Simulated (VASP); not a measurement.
Input of a VASP 6.6.1 run:

The input INCAR:

```
PREC     = Accurate       # precision mode
ENCUT    = 500            # plane-wave cutoff, eV
EDIFF    = 1E-6           # SCF threshold, eV
ISMEAR   = -1             # smearing method
SIGMA    = 0.05           # smearing width, eV
LREAL    = False          # projectors in reciprocal space
LASPH    = True           # aspherical terms in the spheres
NELM     = 200            # most SCF steps
ALGO     = Normal         # electronic algorithm
ISIF     = 2              # what is computed and relaxed
LWAVE    = False          # write WAVECAR
LCHARG   = False          # write CHGCAR
LMAXMIX  = 4              # l up to which the mixer works
LDAU     = True           # DFT+U
LDAUTYPE = 2            
LDAUL    = 2              # shell
LDAUU    = 2              # U, eV
LDAUJ    = 0            
LDAUPRINT= 1            
GGA      = PE             # functional
NBANDS   = 19             # bands
GGA_COMPAT= False
```

KPOINTS

```
Automatic mesh
0
Gamma
  6 6 4
```

File POSCAR:

```
Ti
1.0
    5.0215195000      0.0000000000      0.0000000000
   -2.5107597500      4.3487634526      0.0000000000
    0.0000000000      0.0000000000      7.9663428000
Ti
2
Direct
    0.3333333333      0.6666666667      0.2500000000
    0.6666666667      0.3333333333      0.7500000000
```

Potentials or basis: VASP PAW PBE potentials, release 64 (Ti_sv).

Run with:

```sh
$ cat potpaw_PBE.64/Ti_sv/POTCAR > POTCAR
$ mpirun -np 1 vasp_std > vasp.out
```

Question: What does it give for the band gap on the k mesh?

Answer: Zero (bands 12 and 13 overlap by 0.08 eV).

Question: Estimate the pressure.

Answer: -4.9 GPa.

Stress tensor (GPa, compression positive):
```
-4.75  0.00  0.00
 0.00 -4.75  0.00
 0.00  0.00 -5.11
```

Caveat: the cell stands under tension; U without spin polarisation on a metal has little footing; the U is typed as a test and isn't derived for this compound.

The PBE+U single point behind this (2 atoms in its input) needed 1.8 min on one MPI rank of Intel Xeon 8481C. The host was shared with other jobs, which can slow a run.
